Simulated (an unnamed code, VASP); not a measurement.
## One calculation of MoS2, two programs

The input INCAR:

```
SYSTEM = MoS2
PREC     = Accurate       ! precision mode
ENCUT    = 400            ! plane-wave cutoff, eV
EDIFF    = 1E-6           ! SCF threshold, eV
ISMEAR   = 0              ! smearing method
SIGMA    = 0.04           ! smearing width, eV
LREAL    = .False.        ! projectors in reciprocal space
LASPH    = .True.         ! aspherical terms in the spheres
NELM     = 120            ! most SCF steps
ALGO     = Normal         ! electronic algorithm
ISIF     = 2              ! what is computed and relaxed
LWAVE    = .False.        ! write WAVECAR
LCHARG   = .False.        ! write CHGCAR
LDIPOL   = .True.       
IDIPOL   = 3            
DIPOL    = 0.5 0.5 0.589
GGA      = PS             ! functional
IVDW     = 13             ! dispersion correction
NBANDS   = 49             ! bands
GGA_COMPAT= .False.      
NELMDL   = -8
```

Contents of KPOINTS:

```
Automatic mesh
0
Gamma
  9 9 1
  0 0 0
```

Contents of POSCAR:

```
MoS2
1.0
    0.0000000284      5.4129548256      0.0000000000
   -4.6877564027     -2.7064773882      0.0000000000
    0.0000000000      0.0000000000     32.4220952091
S Mo
6 3
Direct
    0.8333333333      0.1666666667      0.5393502513
    0.5000000000      0.5000000000      0.5383797226
    0.1666666667      0.8333333333      0.5426171150
    0.8333333333      0.1666666667      0.6376663109
    0.5000000000      0.5000000000      0.6377384834
    0.1666666667      0.8333333333      0.6377889004
    0.1675855351      0.5001463572      0.5897621569
    0.8325608221      0.8324144649      0.5897621569
    0.4998536428      0.1674391779      0.5897621569
```

Input for the unnamed code:

```yaml
crystal:
  lattice:
    - [2.84e-08, 5.4129548256, 0.0]
    - [-4.6877564027, -2.7064773882, 0.0]
    - [0.0, 0.0, 32.4220952091]
  atoms:
    - { symbol: S, position: [0.8333333333, 0.1666666667, 0.5393502513] }
    - { symbol: S, position: [0.5, 0.5, 0.5383797226] }
    - { symbol: S, position: [0.1666666667, 0.8333333333, 0.542617115] }
    - { symbol: Mo, position: [0.1675855351, 0.5001463572, 0.5897621569] }
    - { symbol: Mo, position: [0.8325608221, 0.8324144649, 0.5897621569] }
    - { symbol: Mo, position: [0.4998536428, 0.1674391779, 0.5897621569] }
    - { symbol: S, position: [0.8333333333, 0.1666666667, 0.6376663109] }
    - { symbol: S, position: [0.5, 0.5, 0.6377384834] }
    - { symbol: S, position: [0.1666666667, 0.8333333333, 0.6377889004] }
basis:
  ecutwfc: 420
kpoints:
  mp_grid: { grid: [9, 9, 1] }
hamiltonian:
  xc: pbesol
  dispersion: d4
  pseudopotentials: { kind: paw, paw: { folder: soft_1 } }
scf:
  occupations: { method: gaussian, width: 0.04 }
  n_extra_bands: 9
  max_iter: 160
output:
  forces: true
  eigenvalues: true
  write_density: true
  write_potential: true
  elf: true
  volumetric_format: npy
efield:
  axis: 3
  dipole_correction: true
```

Alike in both runs: task single point; functional PBEsol; dispersion D4; k mesh 9 × 9 × 1; occupations gaussian, width 0.04 eV; no spin polarisation.

|  | VASP | unnamed code |
| --- | --- | --- |
| version | VASP 6.6.1 | unnamed code |
| potentials or method | VASP PAW PBE potentials, release 64 (S, Mo_sv), cutoff 400 eV | scalar-relativistic, plane waves, PAW |
| valence electrons in the cell | 78 | 78 |

|  | VASP | unnamed code | unnamed code less VASP |
| --- | --- | --- | --- |
| gap on the k mesh at the Fermi level (eV) | 1.86 | 1.86 | -0.003 |
| least direct gap on the mesh (eV) | 1.90 | 1.89 | -0.005 |
| rms of the force components (eV/Å) | 0.453 | 0.454 | +0.0009 |

VASP's potentials were made for PBE, not for PBEsol, and the unnamed code warns of the same on its side.

How long it took:

- unnamed code: 15 s of wall time on 4 threads of an Intel Xeon Platinum 8375C (Ice Lake), started by `dft run input.yaml --threads 4 --pin off --max-ram 12288MiB --backend cpu --events-out ev --progress --plain --runs-dir out`.

Each run was timed once on a shared host, so it is rough. A run may also have computed things that aren't shown. The unnamed code was a development build. These times show the scale of the cost.
